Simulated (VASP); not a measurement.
# TiO2 in VASP: further runs

The runs below take TiO2 through single point, with LDA.

Program: VASP 6.6.1. These are calculated values, not measurements. Logs are shortened: lines on timing, memory, paths and dates and some standing lists are left out, and cuts for length are marked.

## (1) The cell of the first run

It takes space group I4_1/amd (No. 141, tetragonal). Conventional cell: a = 3.708 Å, b = 3.708 Å, c = 9.320 Å, α = 90.00°, β = 90.00°, γ = 90.00°. Ti (site symmetry -4m2) has 6 O at 1.90 to 1.93 Å within 2.5 Å. O (site symmetry 2mm) has 3 Ti at 1.90 to 1.93 Å and 2 O at 2.40 Å within 2.5 Å.

## (2) Single point, LDA (10.68 Å³/atom)

INCAR reads:

```
SYSTEM = TiO2
ALGO = Normal ; EDIFF = 1E-6
ENCUT = 520 ; ISIF = 2
ISMEAR = -1 ; LASPH = .True.
LCHARG = .False. ; LREAL = .False.
LWAVE = .False. ; NBANDS = 33
NELM = 80 ; PREC = Accurate
SIGMA = 0.08
```

KPOINTS reads:

```
k-points
0
Gamma
  13 13 13
  0 0 0
```

POSCAR reads:

```
TiO2
1.0
   -1.8538667107      1.8538667107      4.6598911192
    1.8538667107     -1.8538667107      4.6598911192
    1.8538667107      1.8538667107     -4.6598911192
Ti O
2 4
Direct
    0.0000000000      0.0000000000      0.0000000000
    0.7500000000      0.2500000000      0.5000000000
    0.2066000000      0.2066000000      0.0000000000
    0.9566000000      0.4566000000      0.5000000000
    0.5434000000      0.0434000000      0.5000000000
    0.7934000000      0.7934000000      0.0000000000
```

Potentials or basis: VASP PAW LDA potentials, release 64 (Ti_sv, O).

Run with:

```bash
cat potpaw_LDA.64/Ti_sv/POTCAR potpaw_LDA.64/O/POTCAR > POTCAR
mpirun -np 1 vasp_std > vasp.out
```

OUTCAR:

```text
SYSTEM = TiO2
   EDIFF = 1E-6
   ENCUT = 520
   ISIF = 2
   ISMEAR = -1
   LASPH = .True.
   LREAL = .False.
   NELM = 80
   PREC = Accurate

 ion  position               nearest neighbor table
   1  0.000  0.000  0.000-   4 1.90   5 1.90   5 1.90   4 1.90   3 1.93   6 1.93
   2  0.750  0.250  0.500-   3 1.90   6 1.90   6 1.90   3 1.90   4 1.93   5 1.93
   3  0.207  0.207  0.000-   2 1.90   2 1.90   1 1.93
   4  0.957  0.457  0.500-   1 1.90   1 1.90   2 1.93
   5  0.543  0.043  0.500-   1 1.90   1 1.90   2 1.93
   6  0.793  0.793  0.000-   2 1.90   2 1.90   1 1.93

  LATTYP: Found a body centered tetragonal cell.
 ALAT       =     3.7077334214
 C/A-ratio  =     2.5136063409

  Lattice vectors:

 A1 = (  -1.8538667107,   1.8538667107,   4.6598911192)
 A2 = (   1.8538667107,  -1.8538667107,   4.6598911192)
 A3 = (   1.8538667107,   1.8538667107,  -4.6598911192)

Analysis of symmetry for initial positions (statically):
=====================================================================
 Subroutine PRICEL returns:
 Original cell was already a primitive cell.

 Routine SETGRP: Setting up the symmetry group for a
 body centered tetragonal supercell.

 Subroutine GETGRP returns: Found 16 space group operations
 (whereof  8 operations were pure point group operations)
 out of a pool of 16 trial point group operations.

The static configuration has the point symmetry D_2d.
 The point group associated with its full space group is D_4h.

Analysis of symmetry for dynamics (positions and initial velocities):
=====================================================================
 Subroutine PRICEL returns:
 Original cell was already a primitive cell.

 Routine SETGRP: Setting up the symmetry group for a
 body centered tetragonal supercell.

 Subroutine GETGRP returns: Found 16 space group operations
 (whereof  8 operations were pure point group operations)
 out of a pool of 16 trial point group operations.

The dynamic configuration has the point symmetry D_2d.
 The point group associated with its full space group is D_4h.

 Subroutine INISYM returns: Found 16 space group operations
 (whereof  8 operations are pure point group operations),
 and found     1 'primitive' translations

----------------------------------------------------------------------------------------

[... 100 lines left out ...]
   EDIFF  = 0.1E-05   stopping-criterion for ELM
   LREAL  =      F    real-space projection
   EDIFFG = 0.1E-04   stopping-criterion for IOM
   NSW    =      0    number of steps for IOM
   IBRION =     -1    ionic relax: 0-MD 1-quasi-New 2-CG
   NFREE  =      0    steps in history (QN), initial steepest desc. (CG)
   ISIF   =      2    stress and relaxation
   ISYM   =      2    0-nonsym 1-usesym 2-fastsym
   POTIM  = 0.5000    time-step for ionic-motion
   TEBEG  =    0.0;   TEEND  =   0.0 temperature during run
   PSTRESS=    0.0 pullay stress
   NELECT =      48.0000    total number of electrons
   NUPDOWN=      -1.0000    fix difference up-down
   EMIN   =  10.00;   EMAX   =-10.00  energy-range for DOS
   EFERMI =   0.00;   METHOD = LEGACY
   ISMEAR =    -1;   SIGMA  =   0.08  broadening in eV -4-tet -1-fermi 0-gaus
   EFERMI_NEDOS =   21; number of points for ismear=-14 and -15
   IALGO  =     38    algorithm
   IMIX   =      4    mixing-type and parameters
     AMIX     =   0.40;   BMIX     =  1.00
     AMIX_MAG =   1.60;   BMIX_MAG =  1.00
  volume/ion in A,a.u.               =      10.68        72.05
  Fermi-wavevector in a.u.,A,eV,Ry     =   1.486932  2.809893 30.082012  2.210966
  Thomas-Fermi vector in A             =   2.600156
   LORBIT       =      0    0 simple, 1 ext, 2 COOP (PROOUT), +10 PAW based schemes
   GGA     = CA    functional components
   LHFCALC =     F    Hartree Fock is set to
   AEXX    =    0.0000 exact exchange contribution
   IVDW    =     0    specifies the selected vdW correction
   LEPSILON=     F    determine dielectric tensor
   LRPA    =     F    only Hartree local field effects (RPA)
 non-spin polarized calculation
  energy-cutoff  :      520.00
  volume of cell :       64.06
 maximum number of plane-waves:      1742
   NGX = 19   NGY = 19   NGZ = 19

 number of electron      48.0000010 magnetization

 Free energy of the ion-electron system (eV)
  ---------------------------------------------------
  ext. energy  EPLUGINS =         0.00000000
  ---------------------------------------------------
  free energy    TOTEN  =       -58.73938480 eV

  energy without entropy =      -58.73938471  energy(sigma->0) =      -58.73938476

 E-fermi :   4.8236     XC(G=0): -11.6498

 val. band max:        3.6309905863   @ k =  -0.4615   0.4615   0.0000
 cond. band min:       5.8011135511   @ k =   0.0000   0.0000   0.0000
 fundamental gap:      2.1701229648
 Fermi energy:         4.8236023140

 k-point     1 :       0.0000    0.0000    0.0000
  band No.  band energies     occupation
      1     -51.7352      2.00000
      2     -51.6471      2.00000
      3     -28.7432      2.00000
      4     -28.4046      2.00000
      5     -28.4046      2.00000
      6     -28.3077      2.00000
[... 853 lines left out ...]
     32      10.8394      0.00000
     33      10.9968      0.00000

 [... further k-points ...]

------------------------ aborting loop because EDIFF is reached ----------------------------------------

  FORCE on cell =-STRESS in cart. coord.  units (eV):
  Direction    XX          YY          ZZ          XY          YZ          ZX
  --------------------------------------------------------------------------------------
  -------------------------------------------------------------------------------------
  Total        3.4113147      3.4113147      5.6463815      0.0000000      0.0000000      0.0000000
  in kB       85.3177891     85.3177891    141.2173408      0.0000000      0.0000000      0.0000000
  external PRESSURE =     103.9509730 kB  Pullay stress =       0.0000000 kB

 VOLUME and BASIS-vectors are now :
 -----------------------------------------------------------------------------
  energy-cutoff  :      520.00
  volume of cell :       64.06
      direct lattice vectors                 reciprocal lattice vectors
    -1.853866711  1.853866711  4.659891119     0.000000000  0.269706553  0.107298644
     1.853866711 -1.853866711  4.659891119     0.269706553  0.000000000  0.107298644
     1.853866711  1.853866711 -4.659891119     0.269706553  0.269706553  0.000000000

 POSITION                                       TOTAL-FORCE (eV/Angst)
 -----------------------------------------------------------------------------------
      0.00000      0.00000      0.00000        -0.000000     -0.000000     -0.000000
      0.00000      1.85387      2.32995        -0.000000     -0.000000     -0.000000
      0.00000      0.00000      1.92547         0.000000     -0.000000      0.585722
      0.00000      1.85387      4.25541        -0.000000      0.000000      0.585722
     -0.00000      1.85387      0.40448        -0.000000      0.000000     -0.585722
      0.00000      0.00000      7.39432         0.000000     -0.000000     -0.585722
 -----------------------------------------------------------------------------------
    total drift:                                0.000000      0.000000     -0.000000

  FREE ENERGIE OF THE ION-ELECTRON SYSTEM (eV)
  ---------------------------------------------------
  free  energy   TOTEN  =       -58.7393848042 eV

  energy  without entropy=      -58.7393847107  energy(sigma->0) =      -58.73938476
```

OSZICAR:

```text
N       E                     dE             d eps       ncg     rms          rms(c)
DAV:   1     0.656517929425E+03    0.65652E+03   -0.24284E+04 12936   0.171E+03
DAV:   2     0.221739830749E+02   -0.63434E+03   -0.58762E+03 14106   0.510E+02
DAV:   3    -0.699463195369E+02   -0.92120E+02   -0.90482E+02 17485   0.189E+02
DAV:   4    -0.748361998643E+02   -0.48899E+01   -0.48798E+01 19295   0.414E+01
DAV:   5    -0.750005038303E+02   -0.16430E+00   -0.16428E+00 16313   0.618E+00    0.343E+01
DAV:   6    -0.588610620991E+02    0.16139E+02   -0.73099E+01 18168   0.902E+01    0.107E+01
DAV:   7    -0.589464354704E+02   -0.85373E-01   -0.13663E+01 16961   0.311E+01    0.104E+01
DAV:   8    -0.587481652113E+02    0.19827E+00   -0.67123E-01 17437   0.831E+00    0.525E+00
DAV:   9    -0.587570821796E+02   -0.89170E-02   -0.38988E-01 18843   0.559E+00    0.157E+00
DAV:  10    -0.587435554287E+02    0.13527E-01   -0.10828E-01 18009   0.413E+00    0.708E-01
DAV:  11    -0.587394138895E+02    0.41415E-02   -0.17765E-02 17276   0.856E-01    0.107E-01
DAV:  12    -0.587394741376E+02   -0.60248E-04   -0.74107E-04 15189   0.298E-01    0.108E-01
DAV:  13    -0.587394150870E+02    0.59051E-04   -0.48091E-04 17118   0.307E-01    0.471E-02
DAV:  14    -0.587393849881E+02    0.30099E-04   -0.10201E-04 18334   0.992E-02    0.778E-03
DAV:  15    -0.587393848042E+02    0.18389E-06   -0.67836E-06 15791   0.214E-02
   1 F= -.58739385E+02 E0= -.58739385E+02  d E =-.935338E-07
```

stdout:

```text
POSCAR found type information on POSCAR TiO
 POSCAR found :  2 types and       6 ions
 scaLAPACK will be used
 LDA part: xc-table for (Slater(with rela. corr.)+CA(PZ))
 , standard interpolation
 POSCAR, INCAR and KPOINTS ok, starting setup
 FFT: planning ... GRIDC
 FFT: planning ... GRID_SOFT
 FFT: planning ... GRID
 WAVECAR not read
 entering main loop
```

Run time: 8 min. Hardware: 1 thread of Intel Xeon Platinum 8559C (Emerald Rapids), shared host; peak memory 0.43 GiB.

Results:

| Property | Result |
| --- | --- |
| Free energy | -58.7394 eV |
| Pressure | 10.4 GPa |
| Largest force | 0.586 eV/Å |
| Band gap on the k mesh | 2.17 eV (least direct gap 2.47 eV) |

Forces on the atoms (eV/Å):
```
Ti   0.000  0.000  0.000
Ti   0.000  0.000  0.000
O    0.000  0.000  0.586
O    0.000  0.000  0.586
O    0.000  0.000 -0.586
O    0.000  0.000 -0.586
```

Caveat: the stress differs along the axes, from 9 to 14 GPa. A k mesh can miss the band edges.

## (3) Single point, LDA (11.13 Å³/atom)

This run uses another cell than the first one, of 11.13 Å³/atom.

INCAR reads:

```
SYSTEM = TiO2
PREC = Accurate
ENCUT = 520
EDIFF = 1E-6
ISMEAR = -1
SIGMA = 0.08
LREAL = .FALSE.
LASPH = .TRUE.
NELM = 100
ALGO = Normal
ISIF = 2
LWAVE = .FALSE.
LCHARG = .FALSE.
NBANDS = 33
```

KPOINTS reads:

```
regular mesh
0
G
  13 13 13
  0 0 0
```

Edit POSCAR of step 2 so:

```diff
@@ -2,5 +2,5 @@
 1.0
-   -1.8538667107      1.8538667107      4.6598911192
-    1.8538667107     -1.8538667107      4.6598911192
-    1.8538667107      1.8538667107     -4.6598911192
+   -1.8797982750      1.8797982750      4.7250728635
+    1.8797982750     -1.8797982750      4.7250728635
+    1.8797982750      1.8797982750     -4.7250728635
 Ti O
```

Potentials or basis: VASP PAW LDA potentials, release 64 (Ti_sv, O).

Run with:

```bash
cat potpaw_LDA.64/Ti_sv/POTCAR potpaw_LDA.64/O/POTCAR > POTCAR
mpirun -np 1 vasp_std > vasp.out
```

Run time: 7.9 min. Hardware: 1 thread of Intel Xeon Platinum 8559C (Emerald Rapids), shared host; peak memory 0.44 GiB.

It converged, with:

```yaml
Free_energy: -58.8264 eV
Pressure: -0.2 GPa
Largest_force: 0.278 eV/Å
Band_gap_on_the_k_mesh: 2.09 eV (least direct gap 2.39 eV)
```

Forces on the atoms (eV/Å):
```
Ti   0.000  0.000  0.000
Ti   0.000  0.000  0.000
O    0.000  0.000  0.278
O    0.000  0.000  0.278
O    0.000  0.000 -0.278
O    0.000  0.000 -0.278
```

Stress tensor (GPa, compression positive):
```
-1.64  0.00  0.00
 0.00 -1.64  0.00
 0.00  0.00  2.54
```

Levels at points of the mesh, in eV from the valence-band top:
```csv
k point,band 22,band 23,band 24,band 25,band 26,band 27
"(0.00, 0.00, 0.00)",-0.70,-0.46,-0.46,2.09,2.89,4.15
```

## (4) Single point, LDA (equal xy, yz and zx shear strains of -2 %)

INCAR reads:

```
ALGO     = Normal         # electronic algorithm
EDIFF    = 1E-7           # SCF threshold, eV
ENCUT    = 520            # plane-wave cutoff, eV
GGA      = CA             # functional
ISIF     = 2              # what is computed and relaxed
ISMEAR   = -1             # smearing method
KPAR     = 4            
LASPH    = T              # aspherical terms in the spheres
LCHARG   = T              # write CHGCAR
LREAL    = F              # projectors in reciprocal space
LVHAR    = T            
LWAVE    = F              # write WAVECAR
NBANDS   = 33             # bands
NELM     = 80             # most SCF steps
PREC     = Accurate       # precision mode
SIGMA    = 0.08           # smearing width, eV
```

KPOINTS reads:

```
k-points
0
Gamma
  13 13 13
```

Edit POSCAR of step 3 so:

```diff
@@ -2,5 +2,5 @@
 1.0
-   -1.8797982750      1.8797982750      4.7250728635
-    1.8797982750     -1.8797982750      4.7250728635
-    1.8797982750      1.8797982750     -4.7250728635
+   -1.9589950000      1.8638550000      4.7570000000
+    1.8638550000     -1.9589950000      4.7570000000
+    1.9211450000      1.9211450000     -4.7948500000
 Ti O
```

Potentials or basis: VASP PAW LDA potentials, release 64 (Ti_sv, O).

Run with:

```bash
cat potpaw_LDA.64/Ti_sv/POTCAR potpaw_LDA.64/O/POTCAR > POTCAR
mpirun -np 4 vasp_std > vasp.out
```

OUTCAR:

```text
EDIFF = 1E-7
   ENCUT = 520
   GGA = CA
   ISIF = 2
   ISMEAR = -1
   LASPH = T
   LREAL = F
   NELM = 80
   PREC = Accurate

 ion  position               nearest neighbor table
   1  0.000  0.000  0.000-   5 1.93   4 1.93   5 1.95   4 1.95   3 1.97   6 1.97
   2  0.750  0.250  0.500-   6 1.93   3 1.93   6 1.95   3 1.95   4 1.97   5 1.97
   3  0.207  0.207  0.000-   2 1.93   2 1.95   1 1.97
   4  0.957  0.457  0.500-   1 1.93   1 1.95   2 1.97
[... 1079 lines left out ...]
  -------------------------------------------------------------------------------------
  Total       -2.5230328     -2.5230328     -1.0083454      0.5073014      0.8549794      0.8549793
  in kB      -59.3334673    -59.3334673    -23.7129825     11.9300680     20.1063162     20.1063136
  external PRESSURE =     -47.4599724 kB  Pullay stress =       0.0000000 kB

 VOLUME and BASIS-vectors are now :
 -----------------------------------------------------------------------------
  energy-cutoff  :      520.00
  volume of cell :       68.13
      direct lattice vectors                 reciprocal lattice vectors
    -1.958995000  1.863855000  4.757000000     0.003731148  0.265316091  0.107798734
     1.863855000 -1.958995000  4.757000000     0.265316091  0.003731148  0.107798734
     1.921145000  1.921145000 -4.794850000     0.266923411  0.266923411  0.005338468

 POSITION                                       TOTAL-FORCE (eV/Angst)
 -----------------------------------------------------------------------------------
      0.00000      0.00000      0.00000         0.062993     -0.062993     -0.000000
     -0.04271      1.86872      2.35957        -0.062993      0.062993     -0.000000
     -0.01966     -0.01966      1.96559        -0.034566      0.161944      0.137894
     -0.06237      1.84906      4.32517         0.161944     -0.034566      0.137894
     -0.02305      1.88837      0.39398         0.034566     -0.161944     -0.137894
     -0.07548     -0.07548      7.54841        -0.161944      0.034566     -0.137894
 -----------------------------------------------------------------------------------
    total drift:                                0.000000     -0.000000     -0.000000

  FREE ENERGIE OF THE ION-ELECTRON SYSTEM (eV)
  ---------------------------------------------------
  free  energy   TOTEN  =       -58.7847739413 eV

  energy  without entropy=      -58.7847737102  energy(sigma->0) =      -58.78477383
```

OSZICAR:

```text
N       E                     dE             d eps       ncg     rms          rms(c)
DAV:   1     0.648455262766E+03    0.64846E+03   -0.24216E+04 39270   0.168E+03
DAV:   2     0.217323151567E+02   -0.62672E+03   -0.58257E+03 42839   0.504E+02
DAV:   3    -0.707198236168E+02   -0.92452E+02   -0.90784E+02 53715   0.187E+02
DAV:   4    -0.753995747705E+02   -0.46798E+01   -0.46703E+01 58560   0.404E+01
DAV:   5    -0.755741891903E+02   -0.17461E+00   -0.17459E+00 50431   0.616E+00    0.317E+01
DAV:   6    -0.592356648970E+02    0.16339E+02   -0.77611E+01 55000   0.882E+01    0.113E+01
DAV:   7    -0.591109048883E+02    0.12476E+00   -0.15197E+01 52386   0.332E+01    0.948E+00
DAV:   8    -0.588777009254E+02    0.23320E+00   -0.59903E-01 51142   0.717E+00    0.602E+00
DAV:   9    -0.588261857181E+02    0.51515E-01   -0.63448E-01 55990   0.865E+00    0.203E+00
DAV:  10    -0.588000835958E+02    0.26102E-01   -0.32323E-01 55143   0.586E+00    0.107E+00
DAV:  11    -0.587850237497E+02    0.15060E-01   -0.57636E-02 49874   0.158E+00    0.346E-01
DAV:  12    -0.587850266020E+02   -0.28523E-05   -0.60645E-03 45394   0.872E-01    0.142E-01
DAV:  13    -0.587848186812E+02    0.20792E-03   -0.53849E-04 53648   0.268E-01    0.569E-02
DAV:  14    -0.587847716249E+02    0.47056E-04   -0.21470E-04 51458   0.147E-01    0.150E-02
DAV:  15    -0.587847740164E+02   -0.23915E-05   -0.29252E-05 51105   0.415E-02    0.352E-03
DAV:  16    -0.587847739866E+02    0.29727E-07   -0.14632E-06 50858   0.870E-03    0.296E-03
DAV:  17    -0.587847739413E+02    0.45364E-07   -0.15410E-07 38637   0.426E-03
   1 F= -.58784774E+02 E0= -.58784774E+02  d E =-.231070E-06
```

Wall time 17 min (4 MPI ranks of Oxide Virtual Turin-like, shared host); peak memory 0.99 GiB.

What came out:

```
Free energy            : -58.7848 eV
Pressure               : -4.7 GPa
Largest force          : 0.215 eV/Å
Band gap on the k mesh : 2.04 eV (least direct gap 2.32 eV)
```

Forces on the atoms (eV/Å):
```
Ti   0.063 -0.063  0.000
Ti  -0.063  0.063  0.000
O   -0.035  0.162  0.138
O    0.162 -0.035  0.138
O    0.035 -0.162 -0.138
O   -0.162  0.035 -0.138
```

Levels at points of the mesh, in eV from the valence-band top:
```tsv
k point	band 21	band 22	band 23	band 24	band 25	band 26	band 27	band 28
(0.00, 0.00, 0.00)	-0.73	-0.65	-0.53	-0.37	2.04	2.81	3.99	4.01
```

Caveat: the cell differs from its parent crystal (equal xy, yz and zx shear strains of -2 %); the cell stands under tension.

## (5) The runs side by side

```tsv
cell	gap on the mesh (eV)	pressure (GPa)	largest force (eV/Å)
a = 5.347 Å, angles 139.4, 139.4, 58.7°, 6 atoms	2.17	10.4	0.59
a = 5.422 Å, angles 139.4, 139.4, 58.7°, 6 atoms	2.09	-0.2	0.28
a = 5.472, b = 5.472, c = 5.511 Å, angles 139.7, 139.7, 59.2°, 6 atoms	2.04	-4.7	0.22
```

Alike in all rows: task single point; level LDA; potentials or basis VASP PAW LDA potentials, release 64 (Ti_sv, O); no spin polarisation; k mesh 13 × 13 × 13; cutoff (eV) 520; smearing fermi-dirac 0.08 eV.

Caveats: the stress differs along the axes, from 9 to 14 GPa (at least some runs); the cell stands under tension (at least some runs).

Absolute energies hang on the potentials; compare differences alone.
